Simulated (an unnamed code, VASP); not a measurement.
# One calculation of InP, two programs

```xyz
2
Lattice="4.3450 0.0000 0.0000 -2.1725 3.7629 0.0000 0.0000 0.0000 28.0000" Properties=species:S:1:pos:R:3 pbc="T T T"
In    0.0000    2.5086   14.0000
P     2.1725    1.2543   14.0000
```

Alike in both runs: task single point; functional LDA; k mesh 9 × 9 × 1; occupations gaussian, width 0.02 eV; no spin polarisation.

```csv
,VASP,unnamed code
version,VASP 6.6.1,unnamed code
potentials or method,"VASP PAW LDA potentials, release 64 (In_d, P), cutoff 400 eV","scalar-relativistic, plane waves, PAW"
valence electrons in the cell,18,18
```

|  | VASP | unnamed code | unnamed code less VASP |
| --- | --- | --- | --- |
| gap on the k mesh at the Fermi level (eV) | none | none | - |
| work function, face that differs most (eV) | 5.35 | 5.34 | -0.006 |

LDA's correlation is that of Perdew and Zunger in VASP and of Perdew and Wang (1992) in the unnamed code. A gap of «none» marks a metal or a gap that the smearing closes.

How long it took:

|  | VASP | unnamed code |
| --- | --- | --- |
| wall time | not given | 7.1 s |
| run on | 1 core | 1 thread |
| processor | AMD EPYC 7R43 (Zen 3) | Arm Neoverse V2 |
| launch command | `mpirun -np 1 vasp_std > vasp.out` | `dft run input.yaml --threads 1 --pin off --max-ram 3072MiB --backend cpu --events-out ev --progress --plain --runs-dir out` |

Each run was timed once on a shared host, so it is rough. A time includes anything else that the run computed. The unnamed code was a development build.
